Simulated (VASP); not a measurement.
# Al36H (a cell with a defect) in VASP: further runs

The runs below take Al36H (a cell with a defect) through single point, with PBE.

Program: VASP 6.6.1. These are calculated values, not measurements. Logs are shortened: lines on timing, memory, paths and dates and some standing lists are left out, and cuts for length are marked.

### Step 1. The cell of the first run

The cell holds a defect, 37 atoms: a = 8.568 Å, b = 8.568 Å, c = 11.424 Å, α = 60.00°, β = 60.00°, γ = 60.00°.

### Step 2. Single point, PBE

Input file INCAR:

```
SYSTEM = Al36H
  PREC = Accurate
  ENCUT = 400
  EDIFF = 1E-6
  ISMEAR = 1
  SIGMA = 0.1
  LREAL = Auto
  LASPH = .True.
  NELM = 120
  ALGO = Normal
  ISIF = 2
  LWAVE = .False.
  LCHARG = .False.
  GGA = PE
  NBANDS = 78
  GGA_COMPAT = .False.
```

Input file KPOINTS:

```
Automatic mesh
0
Gamma
  1 1 1
  0 0 0
```

Input file POSCAR:

```
Al36H
1.0
    0.0000000000      6.0583944000      6.0583944000
    6.0583944000      0.0000000000      6.0583944000
    8.0778592000      8.0778592000      0.0000000000
Al H
36 1
Direct
    0.0011425192      0.0007416028      0.0008910122
    0.0049930504      0.0047686916      0.2481823228
    0.0031059371      0.0028764563      0.4955065247
    0.0018342530      0.0013620128      0.7478777577
    0.0007149367      0.3250204108      0.0068041365
    0.0010834421      0.3321004446      0.2498830908
   -0.0047617858      0.3340733965      0.4984004170
    0.0037148706      0.3280313332      0.7484998937
    0.0025069922      0.6663099812      0.0017118812
    0.0013481452      0.6712685638      0.2475523899
    0.0035604465      0.6725546750      0.4948749698
    0.0044310234      0.6697984509      0.7453550192
    0.3255579347      0.0004251070      0.0066484313
    0.3324276625      0.0006381057      0.2500079198
    0.3343667160     -0.0053360165      0.4985211234
    0.3285254038      0.0032478776      0.7484487468
    0.3358778051      0.3355217951      0.0016338142
    0.3332211846      0.3326372445      0.2457599671
    0.3227914210      0.3221245566      0.4944868217
    0.3232791931      0.3231103707      0.7732495509
    0.3274723945      0.6728477410     -0.0003141360
    0.3336447962      0.6662552453      0.2507649517
    0.3374034570      0.6742935262      0.4960255924
    0.3355056784      0.6720418719      0.7455667103
    0.6666714120      0.0022305076      0.0017188139
    0.6715057936      0.0009563956      0.2477459067
    0.6732091225      0.0032686852      0.4947307521
    0.6701789874      0.0041542459      0.7451616167
    0.6732987144      0.3269769744     -0.0002551982
    0.6666601739      0.3332664099      0.2508590773
    0.6749733515      0.3370104427      0.4959027446
    0.6722712556      0.3354346140      0.7454357783
    0.6693717671      0.6689730237     -0.0033477222
    0.6645619812      0.6640543125      0.2531721066
    0.6712530180      0.6706724469      0.4968004901
    0.6705178239      0.6703038849      0.7469752260
    0.3822595189      0.3821815580      0.5897355149
```

Potentials or basis: VASP PAW PBE potentials, release 64 (Al, H).

Command:

```
$ cat potpaw_PBE.64/Al/POTCAR potpaw_PBE.64/H/POTCAR > POTCAR
$ mpirun -np 1 vasp_gam > vasp.out
```

OUTCAR:

```text
SYSTEM = Al36H
   PREC = Accurate
   ENCUT = 400
   EDIFF = 1E-6
   ISMEAR = 1
   LREAL = Auto
   LASPH = .True.
   NELM = 120
   ISIF = 2
   GGA = PE

 ion  position               nearest neighbor table
   1  0.001  0.001  0.001-  29 2.80  21 2.80   5 2.81  13 2.81  10 2.82  26 2.82   8 2.84  16 2.85
                            25 2.85   9 2.85   2 2.86   4 2.88
   2  0.005  0.005  0.248-   5 2.75  13 2.75   6 2.80  14 2.80   3 2.81  27 2.83  11 2.83  30 2.86
                            22 2.86   1 2.86  26 2.88  10 2.88
   3  0.003  0.003  0.496-   2 2.81  14 2.81   6 2.81  15 2.82   7 2.82  27 2.83  11 2.83  31 2.84
                            23 2.84  28 2.85  12 2.85   4 2.87
   4  0.002  0.001  0.748-  16 2.81   8 2.81  24 2.84  32 2.84  12 2.84  28 2.85  15 2.85   7 2.85
                             3 2.87   1 2.88   9 2.89  25 2.89
   5  0.001  0.325  0.007-  20 2.72   2 2.75  13 2.78   6 2.81   1 2.81  30 2.83  29 2.84  17 2.89
                            33 2.89   9 2.90   8 2.93  12 2.97
   6  0.001  0.332  0.250-   2 2.80  31 2.80   5 2.81   3 2.81   7 2.82  18 2.82  14 2.84   9 2.85
                            17 2.85  30 2.85  34 2.86  10 2.89
   7  0.995  0.334  0.498-  19 2.74  31 2.75  32 2.80   3 2.82   6 2.82  35 2.83   4 2.85   8 2.87
                            10 2.88  18 2.89  15 2.91  11 2.92
   8  0.004  0.328  0.748-  16 2.78   4 2.81  19 2.82  32 2.83   1 2.84  29 2.85  20 2.87   7 2.87
                            36 2.89  12 2.91  11 2.92   5 2.93
   9  0.003  0.666  0.002-  21 2.80  10 2.82  17 2.85   6 2.85   1 2.85  33 2.87  25 2.88  34 2.88
[... 40 lines left out ...]
                            32 2.87  33 2.90  36 2.91  21 2.96
  30  0.667  0.333  0.251-  27 2.81   5 2.83  34 2.84  26 2.84  31 2.85  22 2.85   6 2.85   2 2.86
                            29 2.87  19 2.87  18 2.89  33 2.89
  31  0.675  0.337  0.496-  37 2.08   7 2.75  34 2.79   6 2.80  32 2.83   3 2.84  35 2.85  28 2.85
                            30 2.85  27 2.87  23 2.89  19 3.09  20 3.09
  32  0.672  0.335  0.745-   7 2.80   8 2.83  31 2.83   4 2.84  28 2.85  35 2.86  36 2.87  29 2.87
                            24 2.88  25 2.89  20 2.90  17 2.90
  33  0.669  0.669  0.997-  36 2.84  12 2.87   9 2.87  28 2.87  25 2.87  34 2.89  22 2.89  30 2.89
                            13 2.89   5 2.89  21 2.90  29 2.90
  34  0.665  0.664  0.253-  31 2.79  23 2.79  30 2.84  22 2.84  35 2.84   6 2.86  14 2.86   9 2.88
                            10 2.89  25 2.89  26 2.89  33 2.89
  35  0.671  0.671  0.497-   7 2.83  15 2.83  26 2.84  10 2.84  34 2.84  11 2.84  27 2.85  31 2.85
                            23 2.85  36 2.85  32 2.86  24 2.86
  36  0.671  0.670  0.747-  33 2.84  28 2.85  12 2.85  35 2.85  11 2.87  27 2.87  32 2.87  24 2.87
                            16 2.89   8 2.89  21 2.91  29 2.91
  37  0.382  0.382  0.590-  20 1.74  19 1.76  23 2.08  31 2.08

  LATTYP: Found a base centered monoclinic cell.
 ALAT       =    14.8399749405
 B/A-ratio  =     0.5773502692
 C/A-ratio  =     0.7698003589
 COS(beta)  =    -0.5773502692

  Lattice vectors:

 A1 = (   0.0000000000,  -6.0583944000,  -6.0583944000)
 A2 = (  -6.0583944000,   0.0000000000,  -6.0583944000)
 A3 = (   8.0778592000,   8.0778592000,   0.0000000000)

Analysis of symmetry for initial positions (statically):
=====================================================================
 Subroutine PRICEL returns:
 Original cell was already a primitive cell.

 Routine SETGRP: Setting up the symmetry group for a
 base centered monoclinic supercell.

 Subroutine GETGRP returns: Found  1 space group operations
 (whereof  1 operations were pure point group operations)
 out of a pool of  4 trial point group operations.

The static configuration has the point symmetry C_1 .

Analysis of symmetry for dynamics (positions and initial velocities):
=====================================================================
 Subroutine PRICEL returns:
 Original cell was already a primitive cell.

 Routine SETGRP: Setting up the symmetry group for a
 base centered monoclinic supercell.

 Subroutine GETGRP returns: Found  1 space group operations
 (whereof  1 operations were pure point group operations)
 out of a pool of  4 trial point group operations.

The dynamic configuration has the point symmetry C_1 .

 Subroutine INISYM returns: Found  1 space group operations
 (whereof  1 operations are pure point group operations),
 and found     1 'primitive' translations

----------------------------------------------------------------------------------------

                                     Primitive cell

[... 88 lines left out ...]

----------------------------------------------------------------------------------------

 KPOINTS: Automatic mesh

Automatic generation of k-mesh.
 Grid dimensions read from file:
 generate k-points for:    1    1    1

 Generating k-lattice:

  Cartesian coordinates                     Fractional coordinates (reciprocal lattice)
    -0.082530117  0.082530117  0.082530117     1.000000000  0.000000000  0.000000000
     0.082530117 -0.082530117  0.082530117     0.000000000  1.000000000  0.000000000
     0.061897588  0.061897588 -0.061897588     0.000000000  0.000000000  1.000000000

  Length of vectors
     0.142946356  0.142946356  0.107209767

  Shift w.r.t. Gamma in fractional coordinates (k-lattice)
     0.000000000  0.000000000  0.000000000

 Subroutine IBZKPT returns following result:
 ===========================================

 Found      1 irreducible k-points:

 Following reciprocal coordinates:
            Coordinates               Weight
  0.000000  0.000000  0.000000      1.000000
   k-points           NKPTS =      1   k-points in BZ     NKDIM =      1   number of bands    NBANDS=     78
   number of dos      NEDOS =    301   number of ions     NIONS =     37
   total plane-waves  NPLWV = 250880
   dimension x,y,z NGX =    56 NGY =   56 NGZ =   80
   dimension x,y,z NGXF=   112 NGYF=  112 NGZF=  160
   ions per type =              36   1
   NGX,Y,Z   is equivalent  to a cutoff of  10.87, 10.87, 11.64 a.u.
   NGXF,Y,Z  is equivalent  to a cutoff of  21.73, 21.73, 23.28 a.u.
 SYSTEM =  Al36H
   PREC   = accura    normal or accurate (medium, high low for compatibility)
   ISTART =      0    job   : 0-new  1-cont  2-samecut
   ICHARG =      2    charge: 1-file 2-atom 10-const
   ISPIN  =      1    spin polarized calculation?
   LNONCOLLINEAR =      F non collinear calculations
   LSORBIT =      F    spin-orbit coupling
   LASPH  =      T    aspherical Exc in radial PAW
   ENCUT  =  400.0 eV  29.40 Ry    5.42 a.u.  13.97 13.97 18.63*2*pi/ulx,y,z
   NELM   =    120;   NELMIN=  2; NELMDL= -5     # of ELM steps
   EDIFF  = 0.1E-05   stopping-criterion for ELM
   LREAL  =      T    real-space projection
   EDIFFG = 0.1E-04   stopping-criterion for IOM
   NSW    =      0    number of steps for IOM
   IBRION =     -1    ionic relax: 0-MD 1-quasi-New 2-CG
   NFREE  =      0    steps in history (QN), initial steepest desc. (CG)
   ISIF   =      2    stress and relaxation
   ISYM   =      2    0-nonsym 1-usesym 2-fastsym
   POTIM  = 0.5000    time-step for ionic-motion
   TEBEG  =    0.0;   TEEND  =   0.0 temperature during run
   PSTRESS=    0.0 pullay stress
   NELECT =     109.0000    total number of electrons
   NUPDOWN=      -1.0000    fix difference up-down
   EMIN   =  10.00;   EMAX   =-10.00  energy-range for DOS
   EFERMI =   0.00;   METHOD = LEGACY
   ISMEAR =     1;   SIGMA  =   0.10  broadening in eV -4-tet -1-fermi 0-gaus
   EFERMI_NEDOS =   21; number of points for ismear=-14 and -15
   IALGO  =     38    algorithm
   IMIX   =      4    mixing-type and parameters
     AMIX     =   0.40;   BMIX     =  1.00
     AMIX_MAG =   1.60;   BMIX_MAG =  1.00
  volume/ion in A,a.u.               =      16.03       108.15
  Fermi-wavevector in a.u.,A,eV,Ry     =   0.930829  1.759012 11.788666  0.866443
  Thomas-Fermi vector in A             =   2.057258
   LORBIT       =      0    0 simple, 1 ext, 2 COOP (PROOUT), +10 PAW based schemes
   GGA     = PE    functional components
   LHFCALC =     F    Hartree Fock is set to
   AEXX    =    0.0000 exact exchange contribution
   IVDW    =     0    specifies the selected vdW correction
   LEPSILON=     F    determine dielectric tensor
   LRPA    =     F    only Hartree local field effects (RPA)
 non-spin polarized calculation
 Methfessel and Paxton  Order N= 1 SIGMA  =   0.10
  energy-cutoff  :      400.00
  volume of cell :      592.98
 maximum number of plane-waves:      5380
 NGX is ok and might be reduce to    54

 number of electron     109.0000000 magnetization

 Free energy of the ion-electron system (eV)
  ---------------------------------------------------
  ext. energy  EPLUGINS =         0.00000000
  ---------------------------------------------------
  free energy    TOTEN  =      -133.34463000 eV

  energy without entropy =     -133.35029678  energy(sigma->0) =     -133.34651893

 E-fermi :   8.3997     XC(G=0): -10.2169

 val. band max:        8.0757037945   @ k =   0.0000   0.0000   0.0000
 cond. band min:       8.4039910056   @ k =   0.0000   0.0000   0.0000
 fundamental gap:      0.3282872111
 Fermi energy:         8.3997101515

 k-point     1 :       0.0000    0.0000    0.0000
  band No.  band energies     occupation
      1      -3.2156      2.00000
      2      -1.6803      2.00000
      3      -1.4352      2.00000
      4      -0.8690      2.00000
      5      -0.4471      2.00000
      6      -0.3604      2.00000
[... 58 lines left out ...]
     65       9.0761     -0.00000
     66       9.3184     -0.00000
 [bands above 66 left out]

------------------------ aborting loop because EDIFF is reached ----------------------------------------

  FORCE on cell =-STRESS in cart. coord.  units (eV):
  Direction    XX          YY          ZZ          XY          YZ          ZX
  --------------------------------------------------------------------------------------
  -------------------------------------------------------------------------------------
  Total       -0.0925738     -0.0858947     11.7051365    -36.9374024     34.0770339     34.1157063
  in kB       -0.2501252     -0.2320788     31.6261048    -99.8011563     92.0727277     92.1772165
  external PRESSURE =      10.3813003 kB  Pullay stress =       0.0000000 kB

 VOLUME and BASIS-vectors are now :
 -----------------------------------------------------------------------------
  energy-cutoff  :      400.00
  volume of cell :      592.98
      direct lattice vectors                 reciprocal lattice vectors
     0.000000000  6.058394400  6.058394400    -0.082530117  0.082530117  0.082530117
     6.058394400  0.000000000  6.058394400     0.082530117 -0.082530117  0.082530117
     8.077859200  8.077859200  0.000000000     0.061897588  0.061897588 -0.061897588

 POSITION                                       TOTAL-FORCE (eV/Angst)
 -----------------------------------------------------------------------------------
      0.01169      0.01412      0.01141         0.003747      0.005101     -0.000652
      2.03367      2.03503      0.05914        -0.006294     -0.004148     -0.000514
      4.02006      4.02145      0.03624         0.003734      0.007323      0.008396
      6.04950      6.05236      0.01936        -0.004234     -0.006353     -0.001636
      2.02406      0.05929      1.97343        -0.001606      0.003141      0.001373
      4.03052      2.02508      2.01856        -0.003069     -0.001532      0.007537
[... 29 lines left out ...]
     10.09493     10.09622      8.12323        -0.002864     -0.003291      0.018263
      7.07921      7.07968      4.63129         0.001238      0.000129      0.018215
 -----------------------------------------------------------------------------------
    total drift:                                0.000200      0.000112      0.005831

  FREE ENERGIE OF THE ION-ELECTRON SYSTEM (eV)
  ---------------------------------------------------
  free  energy   TOTEN  =      -133.3446299989 eV

  energy  without entropy=     -133.3502967784  energy(sigma->0) =     -133.34651893
```

It used 93 s of CPU time on 1 thread of Intel(R) Xeon(R) Processor (Emerald Rapids), on a shared host.

Results:

* Free energy: -133.3446 eV
* Pressure: 1.0 GPa
* Largest force: 0.031 eV/Å
* Band gap on the k mesh: zero (an odd number of electrons rules out a gap without spin polarisation)

Forces on the atoms (eV/Å):
```
Al   0.004  0.005 -0.001
Al  -0.006 -0.004 -0.001
Al   0.004  0.007  0.008
Al  -0.004 -0.006 -0.002
Al  -0.002  0.003  0.001
Al  -0.003 -0.002  0.008
Al  -0.001  0.004 -0.003
Al   0.001  0.000 -0.001
Al  -0.002  0.004 -0.001
Al  -0.001 -0.003  0.002
Al   0.006 -0.002 -0.006
Al   0.004 -0.003 -0.003
Al   0.006 -0.001  0.001
Al  -0.003 -0.006  0.007
Al   0.006  0.002 -0.001
Al   0.000 -0.001 -0.001
Al   0.005  0.005  0.016
Al   0.002 -0.002  0.009
Al  -0.022 -0.022 -0.002
Al   0.015  0.014 -0.011
Al  -0.013  0.009 -0.007
Al  -0.006  0.008  0.000
Al   0.002 -0.002 -0.002
Al  -0.002  0.005 -0.008
Al   0.001 -0.001 -0.004
Al  -0.005 -0.001  0.002
Al  -0.001  0.005 -0.012
Al   0.001  0.007  0.000
Al   0.011 -0.014 -0.006
Al   0.004 -0.008  0.001
Al  -0.001  0.002 -0.002
Al   0.003  0.003 -0.011
Al   0.001  0.002 -0.006
Al  -0.006 -0.008  0.000
Al   0.005  0.001 -0.004
Al  -0.003 -0.003  0.018
H    0.001  0.000  0.018
```

Stress tensor (GPa, compression positive):
```
-0.03 -9.98  9.22
-9.98 -0.02  9.21
 9.22  9.21  3.16
```

Levels at points of the mesh, in eV from the Fermi level:
| k point | band 52 | band 53 | band 54 | band 55 | band 56 | band 57 |
| --- | --- | --- | --- | --- | --- | --- |
| (0.00, 0.00, 0.00) | -1.13 | -1.06 | -0.32 | 0.00 | 0.05 | 0.10 |

Caveat: the k points lie up to 0.90 Å⁻¹ apart, too coarse for converged energies and pressures of a metal.

### Step 3. Single point, PBE

Input file INCAR:

```
  PREC = Accurate
  ENCUT = 400
  EDIFF = 1E-6
  ISMEAR = 1
  SIGMA = 0.1
  LREAL = Auto
  LASPH = True
  NELM = 120
  ALGO = Normal
  ISIF = 2
  LWAVE = False
  LCHARG = True
  GGA = PE
  LELF = True
  LVHAR = True
  NBANDS = 78
  GGA_COMPAT = False
```

Input file KPOINTS:

```
regular mesh
0
Gamma
  1 1 1
```

Input file POSCAR:

```
Al36H
1.0
    0.0000000000      6.0583944000      6.0583944000
    6.0583944000      0.0000000000      6.0583944000
    8.0778592000      8.0778592000      0.0000000000
Al H
36 1
Direct
    0.0011425469      0.0007416156      0.0008909539
    0.0049930721      0.0047685902      0.2481823402
    0.0031059384      0.0028765047      0.4955065322
    0.0018342319      0.0013619945      0.7478777917
    0.0007148759      0.3250204378      0.0068041542
    0.0010833728      0.3321004489      0.2498831002
   -0.0047617402      0.3340734139      0.4984004302
    0.0037148456      0.3280313015      0.7484999243
    0.0025070174      0.6663099550      0.0017119016
    0.0013481295      0.6712685295      0.2475524084
    0.0035604318      0.6725546788      0.4948749911
    0.0044310420      0.6697984205      0.7453550317
    0.3255578739      0.0004251952      0.0066484199
    0.3324276808      0.0006381229      0.2500079477
    0.3343667259     -0.0053359847      0.4985211305
    0.3285253268      0.0032478902      0.7484487969
    0.3358778524      0.3355218175      0.0016337868
    0.3332212079      0.3326372248      0.2457599781
    0.3227913818      0.3221245385      0.4944868933
    0.3232792173      0.3231103607      0.7732495511
    0.3274724075      0.6728477433     -0.0003141922
    0.3336448350      0.6662552375      0.2507649552
    0.3374034216      0.6742935059      0.4960256054
    0.3355056416      0.6720418367      0.7455667833
    0.6666714369      0.0022305415      0.0017188341
    0.6715057211      0.0009564415      0.2477459003
    0.6732091427      0.0032686053      0.4947307698
    0.6701789669      0.0041543185      0.7451616017
    0.6732987704      0.3269769792     -0.0002552038
    0.6666602128      0.3332664344      0.2508591014
    0.6749733065      0.3370104957      0.4959027387
    0.6722713530      0.3354345831      0.7454357461
    0.6693718223      0.6689730368     -0.0033477310
    0.6645618846      0.6640543244      0.2531721523
    0.6712530138      0.6706724970      0.4968005013
    0.6705178356      0.6703039175      0.7469752011
    0.3822595307      0.3821816222      0.5897354586
```

Potentials or basis: VASP PAW PBE potentials, release 64 (Al, H).

Command:

```
$ cat potpaw_PBE.64/Al/POTCAR potpaw_PBE.64/H/POTCAR > POTCAR
$ mpirun -np 1 vasp_gam > vasp.out
```

Run time: 1.7 min. Hardware: 1 thread of Intel Xeon 8481C, shared host; peak memory 0.49 GiB.

The run converged. Its results:

```
Free energy            : -133.3446 eV
Pressure               : 1.0 GPa
Largest force          : 0.031 eV/Å
Band gap on the k mesh : zero (an odd number of electrons rules out a gap without spin polarisation)
```

Forces on the atoms (eV/Å):
```
Al   0.004  0.005 -0.001
Al  -0.006 -0.004 -0.001
Al   0.004  0.007  0.008
Al  -0.004 -0.006 -0.002
Al  -0.002  0.003  0.001
Al  -0.003 -0.002  0.008
Al  -0.001  0.004 -0.003
Al   0.001  0.000 -0.001
Al  -0.002  0.004 -0.001
Al  -0.001 -0.003  0.002
Al   0.006 -0.002 -0.006
Al   0.004 -0.003 -0.003
Al   0.006 -0.001  0.001
Al  -0.003 -0.006  0.007
Al   0.006  0.002 -0.001
Al   0.000 -0.001 -0.001
Al   0.005  0.005  0.016
Al   0.002 -0.002  0.009
Al  -0.022 -0.022 -0.002
Al   0.015  0.014 -0.011
Al  -0.013  0.009 -0.007
Al  -0.006  0.008  0.000
Al   0.002 -0.002 -0.002
Al  -0.002  0.005 -0.008
Al   0.001 -0.001 -0.004
Al  -0.005 -0.001  0.002
Al  -0.001  0.005 -0.012
Al   0.001  0.007  0.000
Al   0.011 -0.014 -0.006
Al   0.004 -0.008  0.001
Al  -0.001  0.002 -0.002
Al   0.003  0.003 -0.011
Al   0.001  0.002 -0.006
Al  -0.006 -0.008  0.000
Al   0.005  0.001 -0.004
Al  -0.003 -0.003  0.018
H    0.001  0.000  0.018
```

Stress tensor (GPa, compression positive):
```
-0.03 -9.98  9.22
-9.98 -0.02  9.21
 9.22  9.21  3.16
```

Levels at points of the mesh, in eV from the Fermi level:
| k point | band 50 | band 51 | band 52 | band 53 | band 54 | band 55 | band 56 | band 57 | band 58 | band 59 |
| --- | --- | --- | --- | --- | --- | --- | --- | --- | --- | --- |
| (0.00, 0.00, 0.00) | -1.22 | -1.18 | -1.13 | -1.06 | -0.32 | 0.00 | 0.05 | 0.10 | 0.11 | 0.15 |

Caveat: the k points lie up to 0.90 Å⁻¹ apart, too coarse for converged energies and pressures of a metal.

The gap in the log of VASP goes by the Fermi energy; the results here count the filled bands.